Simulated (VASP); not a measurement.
**Ir: single point with PBE**

Crystal: Ir.

```xyz
1
Lattice="-1.5549 1.5549 1.5549 1.5549 -1.5549 1.5549 1.5549 1.5549 -1.5549" Properties=species:S:1:pos:R:3 pbc="T T T"
Ir    0.0000    0.0000    0.0000
```

This isn't the form of Ir at room conditions, which is fcc.

```yaml
Program: VASP 6.6.1
Task: single point
Functional: PBE
Potentials_or_basis: VASP PAW PBE potentials, release 64 (Ir)
Cutoff: 500 eV
k_mesh: 16 × 16 × 16
Occupations: gaussian, width 0.05 eV
Spin: no spin polarisation
```

```json
{"Pressure": "0.4 GPa", "Band gap on the k mesh": "zero (an odd number of electrons rules out a gap without spin polarisation)"}
```

Levels at points of the mesh, in eV from the Fermi level:
```csv
k point,band 1,band 2,band 3,band 4,band 5,band 6,band 7,band 8
"(0.00, 0.00, 0.00)",-10.23,-3.39,-3.39,-3.39,-0.49,-0.49,16.95,16.95
"(0.50, 0.00, 0.00)",-7.12,-5.13,-0.66,-0.03,0.01,2.14,7.63,13.06
"(0.50, 0.50, 0.50)",-6.65,-6.65,1.48,1.48,1.48,7.82,7.82,7.82
```

Wall time 12 s on 1 thread of Intel Xeon 8481C, with other jobs on the host, peak memory 0.14 GiB.

Caveat: spin-orbit coupling is left out, which moves the levels of the heavy elements.
